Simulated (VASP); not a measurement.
# P (Fm-3m) in VASP: settings compared

The runs below take P through single point, with PBE, PBEsol, r2SCAN.

All numbers are computed with VASP 6.6.1; they aren't measurements. Logs are shortened: lines on timing, memory, paths and dates and some standing lists are left out, and cuts for length are marked.

## 1. The cell of the first run

It takes space group Fm-3m (No. 225, cubic). Conventional cell: a = 3.876 Å, b = 3.876 Å, c = 3.876 Å, α = 90.00°, β = 90.00°, γ = 90.00°. Within 3.6 Å of P (site symmetry m-3m) lie 12 P at 2.74 Å.

This isn't the form of P at room conditions, which is orthorhombic.

## 2. Single point, PBE

File INCAR:

```
SYSTEM = P
PREC = Accurate
ENCUT = 500
EDIFF = 1E-6
ISMEAR = -1
SIGMA = 0.05
LREAL = .FALSE.
LASPH = .TRUE.
NELM = 120
ALGO = Normal
ISIF = 2
LWAVE = .FALSE.
LCHARG = .FALSE.
GGA = PE
NBANDS = 8
GGA_COMPAT = .FALSE.
```

File KPOINTS:

```
Automatic mesh
0
G
  20 20 20
  0 0 0
```

File POSCAR:

```
P
1.0
    0.0000000000      1.9381902623      1.9381902623
    1.9381902623      0.0000000000      1.9381902623
    1.9381902623      1.9381902623      0.0000000000
P
1
Direct
    0.0000000000      0.0000000000      0.0000000000
```

Potentials or basis: VASP PAW PBE potentials, release 64 (P).

Command:

```console
$ cat potpaw_PBE.64/P/POTCAR > POTCAR
$ mpirun -np 1 vasp_std > vasp.out
```

OUTCAR:

```text
SYSTEM = P
   PREC = Accurate
   ENCUT = 500
   EDIFF = 1E-6
   ISMEAR = -1
   LREAL = .FALSE.
   LASPH = .TRUE.
   NELM = 120
   ISIF = 2
   GGA = PE

 ion  position               nearest neighbor table
   1  0.000  0.000  0.000-

  LATTYP: Found a face centered cubic cell.
 ALAT       =     3.8763805246

  Lattice vectors:

 A1 = (   0.0000000000,   1.9381902623,   1.9381902623)
 A2 = (   1.9381902623,   0.0000000000,   1.9381902623)
 A3 = (   1.9381902623,   1.9381902623,   0.0000000000)

Analysis of symmetry for initial positions (statically):
=====================================================================
 Subroutine PRICEL returns:
 Original cell was already a primitive cell.

 Routine SETGRP: Setting up the symmetry group for a
 face centered cubic supercell.

 Subroutine GETGRP returns: Found 48 space group operations
 (whereof 48 operations were pure point group operations)
 out of a pool of 48 trial point group operations.

The static configuration has the point symmetry O_h .

Analysis of symmetry for dynamics (positions and initial velocities):
=====================================================================
 Subroutine PRICEL returns:
 Original cell was already a primitive cell.

 Routine SETGRP: Setting up the symmetry group for a
 face centered cubic supercell.

 Subroutine GETGRP returns: Found 48 space group operations
 (whereof 48 operations were pure point group operations)
 out of a pool of 48 trial point group operations.

The dynamic configuration has the point symmetry O_h .

 Subroutine INISYM returns: Found 48 space group operations
 (whereof 48 operations are pure point group operations),
 and found     1 'primitive' translations

----------------------------------------------------------------------------------------

                                     Primitive cell

  volume of cell :      14.5619

  direct lattice vectors                    reciprocal lattice vectors
     0.000000000  1.938190262  1.938190262    -0.257972610  0.257972610  0.257972610
     1.938190262  0.000000000  1.938190262     0.257972610 -0.257972610  0.257972610
     1.938190262  1.938190262  0.000000000     0.257972610  0.257972610 -0.257972610

  length of vectors
     2.741014955  2.741014955  2.741014955     0.446821667  0.446821667  0.446821667

  position of ions in fractional coordinates (direct lattice)
     0.000000000  0.000000000  0.000000000

  ion indices of the primitive-cell ions
   primitive index   ion index
                 1           1

----------------------------------------------------------------------------------------

 KPOINTS: Automatic mesh

Automatic generation of k-mesh.
 Grid dimensions read from file:
 generate k-points for:   20   20   20

 Generating k-lattice:

  Cartesian coordinates                     Fractional coordinates (reciprocal lattice)
    -0.012898630  0.012898630  0.012898630     0.050000000  0.000000000  0.000000000
     0.012898630 -0.012898630  0.012898630     0.000000000  0.050000000  0.000000000
     0.012898630  0.012898630 -0.012898630     0.000000000  0.000000000  0.050000000

  Length of vectors
     0.022341083  0.022341083  0.022341083

  Shift w.r.t. Gamma in fractional coordinates (k-lattice)
     0.000000000  0.000000000  0.000000000

 Subroutine IBZKPT returns following result:
 ===========================================

 Found    256 irreducible k-points:

 Following reciprocal coordinates:
            Coordinates               Weight
  0.000000  0.000000  0.000000      1.000000
  0.050000  0.000000  0.000000      8.000000
  0.100000  0.000000  0.000000      8.000000
  0.150000  0.000000  0.000000      8.000000
  0.200000  0.000000  0.000000      8.000000
  0.250000  0.000000  0.000000      8.000000
[... 16 lines left out ...]
 -0.400000  0.050000  0.000000     24.000000
 -0.350000  0.050000  0.000000     24.000000
 [... further k-points ...]
   k-points           NKPTS =    256   k-points in BZ     NKDIM =    256   number of bands    NBANDS=      8
   number of dos      NEDOS =    301   number of ions     NIONS =      1
   total plane-waves  NPLWV =   8000
   dimension x,y,z NGX =    20 NGY =   20 NGZ =   20
   dimension x,y,z NGXF=    40 NGYF=   40 NGZF=   40
   ions per type =               1
   NGX,Y,Z   is equivalent  to a cutoff of  12.13, 12.13, 12.13 a.u.
   NGXF,Y,Z  is equivalent  to a cutoff of  24.26, 24.26, 24.26 a.u.
 SYSTEM =  P
   PREC   = accura    normal or accurate (medium, high low for compatibility)
   ISTART =      0    job   : 0-new  1-cont  2-samecut
   ICHARG =      2    charge: 1-file 2-atom 10-const
   ISPIN  =      1    spin polarized calculation?
   LNONCOLLINEAR =      F non collinear calculations
   LSORBIT =      F    spin-orbit coupling
   LASPH  =      T    aspherical Exc in radial PAW
   ENCUT  =  500.0 eV  36.75 Ry    6.06 a.u.   5.00  5.00  5.00*2*pi/ulx,y,z
   NELM   =    120;   NELMIN=  2; NELMDL= -5     # of ELM steps
   EDIFF  = 0.1E-05   stopping-criterion for ELM
   LREAL  =      F    real-space projection
   EDIFFG = 0.1E-04   stopping-criterion for IOM
   NSW    =      0    number of steps for IOM
   IBRION =     -1    ionic relax: 0-MD 1-quasi-New 2-CG
   NFREE  =      0    steps in history (QN), initial steepest desc. (CG)
   ISIF   =      2    stress and relaxation
   ISYM   =      2    0-nonsym 1-usesym 2-fastsym
   POTIM  = 0.5000    time-step for ionic-motion
   TEBEG  =    0.0;   TEEND  =   0.0 temperature during run
   PSTRESS=    0.0 pullay stress
   NELECT =       5.0000    total number of electrons
   NUPDOWN=      -1.0000    fix difference up-down
   EMIN   =  10.00;   EMAX   =-10.00  energy-range for DOS
   EFERMI =   0.00;   METHOD = LEGACY
   ISMEAR =    -1;   SIGMA  =   0.05  broadening in eV -4-tet -1-fermi 0-gaus
   EFERMI_NEDOS =   21; number of points for ismear=-14 and -15
   IALGO  =     38    algorithm
   IMIX   =      4    mixing-type and parameters
     AMIX     =   0.40;   BMIX     =  1.00
     AMIX_MAG =   1.60;   BMIX_MAG =  1.00
  volume/ion in A,a.u.               =      14.56        98.27
  Fermi-wavevector in a.u.,A,eV,Ry     =   1.146371  2.166327 17.880312  1.314166
  Thomas-Fermi vector in A             =   2.283055
   LORBIT       =      0    0 simple, 1 ext, 2 COOP (PROOUT), +10 PAW based schemes
   GGA     = PE    functional components
   LHFCALC =     F    Hartree Fock is set to
   AEXX    =    0.0000 exact exchange contribution
   IVDW    =     0    specifies the selected vdW correction
   LEPSILON=     F    determine dielectric tensor
   LRPA    =     F    only Hartree local field effects (RPA)
 non-spin polarized calculation
  energy-cutoff  :      500.00
  volume of cell :       14.56
 maximum number of plane-waves:       380
   NGX =  9   NGY =  9   NGZ =  9

 number of electron       5.0000000 magnetization

 Free energy of the ion-electron system (eV)
  ---------------------------------------------------
  ext. energy  EPLUGINS =         0.00000000
  ---------------------------------------------------
  free energy    TOTEN  =        -4.51953329 eV

  energy without entropy =       -4.51522249  energy(sigma->0) =       -4.51737789

 E-fermi :   9.7884     XC(G=0): -11.4776

 val. band max:        9.7531849366   @ k =  -0.3500   0.4000   0.1000
 cond. band min:       9.8062262147   @ k =  -0.4500   0.5000   0.0500
 fundamental gap:      0.0530412781
 Fermi energy:         9.7884246533

 k-point     1 :       0.0000    0.0000    0.0000
  band No.  band energies     occupation
      1      -6.5546      2.00000
      2      16.5414      0.00000
      3      16.5414      0.00000
      4      16.5414      0.00000
      5      21.1947      0.00000
      6      21.1947      0.00000
      7      21.1947      0.00000
      8      27.4248      0.00000

 k-point     2 :       0.0500    0.0000    0.0000
  band No.  band energies     occupation
      1      -6.4848      2.00000
      2      15.9339      0.00000
      3      16.4341      0.00000
      4      16.4341      0.00000
      5      21.2593      0.00000
      6      21.3746      0.00000
      7      21.3746      0.00000
      8      27.1539      0.00000

 k-point     3 :       0.1000    0.0000    0.0000
  band No.  band energies     occupation
      1      -6.2755      2.00000
      2      14.4850      0.00000
      3      16.1637      0.00000
      4      16.1637      0.00000
      5      21.2847      0.00000
      6      21.8283      0.00000
      7      21.8283      0.00000
      8      26.5462      0.00000

 k-point     4 :       0.1500    0.0000    0.0000
  band No.  band energies     occupation
      1      -5.9275      2.00000
      2      12.6873      0.00000
      3      15.8254      0.00000
      4      15.8254      0.00000
      5      21.1786      0.00000
      6      22.3148      0.00000
      7      22.3148      0.00000
      8      26.0172      0.00000

 k-point     5 :       0.2000    0.0000    0.0000
  band No.  band energies     occupation
      1      -5.4425      2.00000
      2      10.7874      0.00000
      3      15.4898      0.00000
      4      15.4898      0.00000
      5      21.0028      0.00000
      6      22.4525      0.00000
      7      22.4525      0.00000
      8      26.0389      0.00000
[... 177 lines left out ...]
 k-point    22 :      -0.4500    0.0500    0.0000
  band No.  band energies     occupation
      1      -0.9417      2.00000
      2       2.1374      2.00000
      3      13.9430      0.00000
      4      14.5050      0.00000
      5      20.0626      0.00000
      6      20.4860      0.00000
      7      20.8791      0.00000
      8      26.6016      0.00000

 k-point    23 :      -0.4000    0.0500    0.0000
  band No.  band energies     occupation
      1      -1.8526      2.00000
      2       3.3395      2.00000
      3      13.8691      0.00000
      4      14.7118      0.00000
      5      20.4063      0.00000
      6      20.5442      0.00000
      7      20.8891      0.00000
      8      26.8431      0.00000

 k-point    24 :      -0.3500    0.0500    0.0000
  band No.  band energies     occupation
      1      -2.8336      2.00000
      2       4.8577      2.00000
      3      13.8694      0.00000
      4      14.9584      0.00000
      5      20.7761      0.00000
      6      20.8255      0.00000
      7      20.9973      0.00000
      8      27.2457      0.00000

 [... further k-points ...]
[... 5 lines left out ...]
  --------------------------------------------------------------------------------------
  -------------------------------------------------------------------------------------
  Total       -0.0170814     -0.0170814     -0.0170814      0.0000000     -0.0000000     -0.0000000
  in kB       -1.8793807     -1.8793807     -1.8793807      0.0000000     -0.0000000     -0.0000000
  external PRESSURE =      -1.8793807 kB  Pullay stress =       0.0000000 kB

 VOLUME and BASIS-vectors are now :
 -----------------------------------------------------------------------------
  energy-cutoff  :      500.00
  volume of cell :       14.56
      direct lattice vectors                 reciprocal lattice vectors
     0.000000000  1.938190262  1.938190262    -0.257972610  0.257972610  0.257972610
     1.938190262  0.000000000  1.938190262     0.257972610 -0.257972610  0.257972610
     1.938190262  1.938190262  0.000000000     0.257972610  0.257972610 -0.257972610

 POSITION                                       TOTAL-FORCE (eV/Angst)
 -----------------------------------------------------------------------------------
      0.00000      0.00000      0.00000         0.000000      0.000000     -0.000000
 -----------------------------------------------------------------------------------
    total drift:                               -0.000000      0.000000     -0.000000

  FREE ENERGIE OF THE ION-ELECTRON SYSTEM (eV)
  ---------------------------------------------------
  free  energy   TOTEN  =        -4.5195332901 eV

  energy  without entropy=       -4.5152224944  energy(sigma->0) =       -4.51737789
```

Wall time 20 s (1 thread of Intel Xeon 8481C, shared host); peak memory 0.14 GiB.

Results:

| Quantity | Value |
| --- | --- |
| Free energy | -4.5195 eV |
| Pressure | -0.2 GPa |
| Band gap on the k mesh | zero (an odd number of electrons rules out a gap without spin polarisation) |

Levels at points of the mesh, in eV from the Fermi level:
| k point | band 1 | band 2 | band 3 | band 4 | band 5 |
| --- | --- | --- | --- | --- | --- |
| (0.00, 0.00, 0.00) | -16.34 | 6.75 | 6.75 | 6.75 | 11.41 |
| (0.50, 0.00, 0.00) | -10.52 | -8.04 | 4.78 | 4.78 | 10.47 |
| (0.50, 0.50, 0.00) | -7.89 | -6.71 | 0.66 | 0.66 | 4.37 |

Caveat: an odd number of electrons without spin polarisation forces a metal; a magnetic or distorted state may lie lower.

## 3. Single point, PBEsol

INCAR, as its differences from that of step 2:

```diff
@@ -13,3 +13,3 @@
 LCHARG = .FALSE.
-GGA = PE
+GGA = PS
 NBANDS = 8
```

KPOINTS is that of step 2.

POSCAR is that of step 2.

Potentials or basis: VASP PAW PBE potentials, release 64 (P).

Command:

```console
$ cat potpaw_PBE.64/P/POTCAR > POTCAR
$ mpirun -np 1 vasp_std > vasp.out
```

Wall time 14 s (1 thread of Intel Xeon 8481C, shared host); peak memory 0.14 GiB.

It converged, with:

* Free energy: -5.0459 eV
* Pressure: -3.8 GPa
* Band gap on the k mesh: zero (an odd number of electrons rules out a gap without spin polarisation)

Levels at points of the mesh, in eV from the Fermi level:
| k point | band 1 | band 2 | band 3 | band 4 | band 5 | band 6 |
| --- | --- | --- | --- | --- | --- | --- |
| (0.00, 0.00, 0.00) | -16.35 | 6.77 | 6.77 | 6.77 | 11.43 | 11.43 |
| (0.50, 0.00, 0.00) | -10.50 | -8.07 | 4.80 | 4.80 | 10.48 | 10.48 |
| (0.50, 0.50, 0.00) | -7.86 | -6.72 | 0.67 | 0.67 | 4.35 | 4.95 |

Caveat: the cell stands under tension; the PAW data sets were made with another functional, which shifts forces and pressure a little; an odd number of electrons without spin polarisation forces a metal; a magnetic or distorted state may lie lower.

[end of part 1 of 2]

The gap in the log of VASP goes by the Fermi energy; the results here count the filled bands.